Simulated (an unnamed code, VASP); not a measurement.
# Two plane-wave programs on SnO2

```
CELL_PARAMETERS angstrom
3.19857 0.00000 0.00000
-1.59929 2.77004 0.00000
0.00000 0.00000 8.63501
ATOMIC_POSITIONS crystal
Sn 0.33333 0.66667 0.62451
Sn 0.66667 0.33333 0.12451
O 0.66667 0.33333 0.73873
O 0.33333 0.66667 0.23873
O 0.00000 0.00000 0.01176
O 0.00000 0.00000 0.51176
```

Alike in both runs: task single point; functional r2SCAN; dispersion rVV10; k mesh 12 × 12 × 4; occupations fermi-dirac, width 0.03 eV; no spin polarisation.

```csv
,VASP,unnamed code
version,VASP 6.6.1,unnamed code
potentials or method,"VASP PAW PBE potentials, release 64 (Sn_d, O)","plane waves, PAW"
plane-wave cutoff (eV),520,500
valence electrons in the cell,52,52
```

|  | VASP | unnamed code | unnamed code less VASP |
| --- | --- | --- | --- |
| gap on the k mesh at the Fermi level (eV) | 2.37 | 2.37 | 0.000 |
| pressure (GPa) | 1.3 | 0.0 | -1.29 |
| traceless stress, the component that is largest in VASP (GPa) | -0.76 | 0.00 | +0.759 |
| rms of the force components (eV/Å) | 0.043 | 0.001 | -0.0419 |

VASP's potentials were made for PBE, not for r2SCAN. Atom by atom the forces differ by 0.043 eV/Å (rms over components).

Run times:

|  | VASP | unnamed code |
| --- | --- | --- |
| wall time | not given | 44 s |
| run on | 1 core | 2 threads |
| processor | Intel Xeon Platinum 8259CL (Skylake/Cascade Lake) | Intel Xeon at 2.5 GHz (Skylake/Cascade Lake) |
| launch command | `mpirun -np 1 vasp_std > vasp.out` | `dft run input.yaml --threads 2 --pin off --max-ram 2211MiB --backend cpu --events-out ev --progress --plain --runs-dir out` |

Each run was timed once on a shared host, so it is rough. A run may also have computed things that aren't shown. The unnamed code was a development build.
